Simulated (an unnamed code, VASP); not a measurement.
ZrS2 in VASP and in the unnamed code

File POSCAR:

```
ZrS2
1.0
    3.6376550941      0.0000000000      0.0000000000
   -1.8188275470      3.1503017217      0.0000000000
    0.0000000000      0.0000000000      5.8861405555
Zr S
1 2
Direct
    0.0000000000      0.0000000000      0.0000000000
    0.3333333333      0.6666666667      0.2479262884
    0.6666666667      0.3333333333      0.7520737116
```

The input INCAR.step1:

```
SYSTEM = ZrS2
  PREC = Accurate
  ENCUT = 550
  ISMEAR = -1
  SIGMA = 0.02
  LREAL = .False.
  LASPH = .True.
  NELM = 200
  MAGMOM = 0 0 0 0 0 0 0 0 0
  LSORBIT = .True.
  GGA_COMPAT = .False.
  LMAXMIX = 4
  NBANDS = 37
  GGA = PE
  ALGO = Normal
  EDIFF = 1E-5
  LWAVE = .True.
  LCHARG = .False.
```

The input INCAR.step2:

```
SYSTEM = ZrS2
  PREC = Accurate
  ENCUT = 550
  EDIFF = 1E-6
  ISMEAR = -1
  SIGMA = 0.02
  LREAL = .False.
  LASPH = .True.
  NELM = 200
  ALGO = Normal
  ISIF = 2
  LWAVE = .False.
  LCHARG = .False.
  MAGMOM = 0 0 0 0 0 0 0 0 0
  LORBIT = 11
  LSORBIT = .True.
  GGA_COMPAT = .False.
  LORBMOM = .True.
  LMAXMIX = 4
  METAGGA = R2SCAN
  LMIXTAU = .True.
  NBANDS = 37
  ISTART = 1
```

Contents of KPOINTS:

```
Automatic mesh
0
Gamma
  12 12 4
  0 0 0
```

Input for the unnamed code:

```yaml
crystal:
  lattice:
    - [3.6376550941, 0.0, 0.0]
    - [-1.818827547, 3.1503017217, 0.0]
    - [0.0, 0.0, 5.8861405555]
  atoms:
    - { symbol: Zr, position: [0.0, 0.0, 0.0] }
    - { symbol: S, position: [0.3333333333, 0.6666666667, 0.2479262884] }
    - { symbol: S, position: [0.6666666667, 0.3333333333, 0.7520737116] }
kpoints:
  mp_grid: { grid: [12, 12, 4] }
  band_path:
    path:
      - [0.0, 0.0, 0.0]
      - [0.5, 0.0, 0.0]
      - [0.3333333333, 0.3333333333, 0.0]
      - [0.0, 0.0, 0.5]
      - [0.5, 0.0, 0.5]
      - [0.3333333333, 0.3333333333, 0.5]
      - [-0.088542, 0.005208, 0.005208]
      - [0.0, 0.5, 0.5]
    npoints: 1
hamiltonian:
  xc: r2scan
scf:
  occupations: { method: fermi_dirac, width: 0.02 }
  n_extra_bands: 8
magnetization:
  noncollinear: true
  spin_orbit: true
output:
  forces: true
  stress: true
  eigenvalues: true
```

Change from the starting cell: epitaxial_xy strain -1.0%.

Alike in both runs: task single point; functional r2SCAN; k mesh 12 × 12 × 4; occupations fermi-dirac, width 0.02 eV; non-collinear spin, spin-orbit coupling.

|  | VASP | unnamed code |
| --- | --- | --- |
| version | VASP 6.6.1 | unnamed code |
| potentials or method | VASP PAW PBE potentials, release 64 (Zr_sv, S) | plane waves, PAW |
| plane-wave cutoff (eV) | 550 | 500 |
| valence electrons in the cell | 24 | 24 |

VASP gave:

- pressure (GPa): 2.0
- traceless stress, the component that is largest in VASP (GPa): -1.11
- rms of the force components (eV/Å): 0.018

Q: Which values does the unnamed code return?

A: Pressure (GPa): 2.1; traceless stress, the component that is largest in VASP (GPa): -1.14; rms of the force components (eV/Å): 0.019.

VASP's potentials were made for PBE, not for r2SCAN. Atom by atom the forces differ by 0.001 eV/Å (rms over components). With one functional, cell and mesh, what is left measures potentials, basis and numerics.

Run times:

|  | VASP | unnamed code |
| --- | --- | --- |
| wall time | not given | 18 s |
| run on | 1 core | 2 threads |
| processor | AMD EPYC 9R45 (Zen 5) | AMD EPYC 7R13 (Zen 3) |
| GPUs | none | 1 NVIDIA H100 GPU |
| launch command | `mpirun -np 1 vasp_ncl > vasp.out` | not recorded |

Each time is that of a single run on a shared host, so it is rough. A run may also have computed things that aren't shown. The unnamed code was a development build. These times show the scale of the cost.
